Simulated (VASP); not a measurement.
MgBr2: single point with HSE06

The system is MgBr2.

```
CELL_PARAMETERS angstrom
4.01687 0.00000 0.00000
-2.00844 3.47871 0.00000
0.00000 0.00000 6.26934
ATOMIC_POSITIONS crystal
Mg 0.00000 0.00000 0.00000
Br 0.33333 0.66667 0.22949
Br 0.66667 0.33333 0.77051
```

This cell differs from its parent crystal: biaxial xy strain +5.0%.

```
Program             : VASP 6.6.1
Task                : single point
Functional          : HSE06
Potentials or basis : VASP PAW PBE potentials, release 64 (Mg, Br)
Cutoff              : 520 eV
k mesh              : 6 × 6 × 4
Occupations         : gaussian, width 0.01 eV
Spin                : no spin polarisation
```

- Pressure: -1.8 GPa
- Largest force: 0.106 eV/Å
- Band gap on the k mesh: 4.98 eV

Forces in eV/Å, atoms in the order of the input:
```
Mg   0.000  0.000  0.000
Br   0.000  0.000 -0.106
Br   0.000  0.000  0.106
```

Stress tensor (GPa, compression positive):
```
-2.68  0.00  0.00
 0.00 -2.68  0.00
 0.00  0.00  0.10
```

Levels at points of the mesh, in eV from the valence-band top:
| k point | band 6 | band 7 | band 8 | band 9 | band 10 | band 11 |
| --- | --- | --- | --- | --- | --- | --- |
| (0.00, 0.00, 0.00) | -0.48 | -0.48 | 0.00 | 4.98 | 6.67 | 9.47 |
| (0.50, 0.00, 0.00) | -1.63 | -0.82 | -0.70 | 6.15 | 7.68 | 8.44 |
| (0.00, 0.00, 0.50) | -0.88 | -0.56 | -0.56 | 6.04 | 6.66 | 9.29 |
| (0.50, 0.00, 0.50) | -1.04 | -0.88 | -0.74 | 6.10 | 7.53 | 8.83 |

Wall time 46 min on 1 thread of AMD EPYC 7R13 Processor (Zen 3), on a shared host, peak memory 0.32 GiB.

Caveat: the cell differs from its parent crystal (biaxial xy strain +5.0%); the PAW data sets were made with another functional, which shifts forces and pressure a little; this functional lacks dispersion, which binds layers or chains, so the pressure and a relaxed spacing across them are unreliable.
